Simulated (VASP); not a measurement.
Here is a VASP 6.6.1 calculation.

The input INCAR:

```
PREC     = Accurate       # precision mode
ENCUT    = 520            # plane-wave cutoff, eV
EDIFF    = 1E-8           # SCF threshold, eV
ISMEAR   = -1             # smearing method
SIGMA    = 0.08           # smearing width, eV
LREAL    = F              # projectors in reciprocal space
LASPH    = T              # aspherical terms in the spheres
NELM     = 80             # most SCF steps
ALGO     = Normal         # electronic algorithm
ISIF     = 2              # what is computed and relaxed
LWAVE    = F              # write WAVECAR
LCHARG   = F              # write CHGCAR
GGA      = CA             # functional
LEFG     = T            
NBANDS   = 16             # bands
```

The input KPOINTS:

```
regular mesh
0
Gamma
  10 10 10
```

POSCAR

```
LaTe
1.0
    0.0000000000      3.2002607894      3.2002607894
    3.2002607894      0.0000000000      3.2002607894
    3.2002607894      3.2002607894      0.0000000000
La Te
1 1
Direct
    0.0000000000      0.0000000000      0.0000000000
    0.5000000000      0.5000000000      0.5000000000
```

Potentials or basis: VASP PAW LDA potentials, release 64 (La, Te).

The run is started by

```console
$ cat potpaw_LDA.64/La/POTCAR potpaw_LDA.64/Te/POTCAR > POTCAR
$ mpirun -np 1 vasp_std > vasp.out
```

(1) Estimate the band gap on the k mesh.

(2) Estimate the pressure.

## Answers

(1) zero (an odd number of electrons rules out a gap without spin polarisation).

(2) -1.6 GPa.

Caveat: spin-orbit coupling is left out, which moves the levels of the heavy elements; an odd number of electrons without spin polarisation forces a metal; a magnetic or distorted state may lie lower.

Time and hardware: the VASP run behind this (2 atoms in its input) took 52 s (wall time) on one MPI rank of Intel Xeon 8481C. The host was shared, so the time is rough.
